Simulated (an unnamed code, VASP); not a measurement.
## One calculation of HC12, two programs

```
C H
1.0
     4.88927    0.00000    0.00000
    -2.44463    6.77393    0.00000
     0.00000    0.00000   22.76841
C H
24 2
Direct
  0.40208 0.30416 0.17568
  0.40208 0.80416 0.17568
  0.90208 0.30416 0.17568
  0.90208 0.80416 0.17568
  0.16304 0.32608 0.20598
  0.16304 0.82608 0.20598
  0.66304 0.32608 0.20598
  0.66304 0.82608 0.20598
  0.18464 0.36928 0.26663
  0.18464 0.86928 0.26663
  0.68464 0.36928 0.26663
  0.68464 0.86928 0.26663
  0.44616 0.39233 0.29605
  0.44616 0.89233 0.29605
  0.94616 0.39233 0.29605
  0.94616 0.89233 0.29605
  0.47156 0.44313 0.35911
  0.47156 0.94313 0.35911
  0.97156 0.44313 0.35911
  0.97156 0.94313 0.35911
  0.23270 0.46540 0.38511
  0.23270 0.96540 0.38511
  0.73270 0.46540 0.38511
  0.73270 0.96540 0.38511
  0.23270 0.91333 0.49931
  0.23270 0.01748 0.49931
```

Alike in both runs: task single point; functional LDA; k mesh 6 × 4 × 1; occupations gaussian, width 0.05 eV; no spin polarisation.

|  | VASP | unnamed code |
| --- | --- | --- |
| version | VASP 6.6.1 | unnamed code |
| potentials or method | VASP PAW LDA potentials, release 64 (C, H), cutoff 520 eV | scalar-relativistic, plane waves, PAW |
| valence electrons in the cell | 98 | 98 |

```csv
,VASP,unnamed code,unnamed code less VASP
gap on the k mesh at the Fermi level (eV),none,none,-
rms of the force components (eV/Å),0.975,0.979,+0.0044
```

LDA's correlation is that of Perdew and Zunger in VASP and of Perdew and Wang (1992) in the unnamed code. Atom by atom the forces differ by 0.022 eV/Å (rms over components). A gap of «none» marks a metal or a gap that the smearing closes.

Run times:

|  | VASP | unnamed code |
| --- | --- | --- |
| wall time | not given | 80 s |
| run on | 1 core | 2 threads |
| processor | Intel Xeon Platinum 8559C (Emerald Rapids) | Arm Neoverse N1 |
| launch command | `mpirun -np 1 vasp_std > vasp.out` | `dft run input.yaml --threads 2 --pin off --max-ram 6144MiB --backend cpu --events-out ev --progress --plain --runs-dir out` |

Each time is that of a single run on a shared host, so it is rough. A run may also have computed things that aren't shown. The unnamed code was a development build.
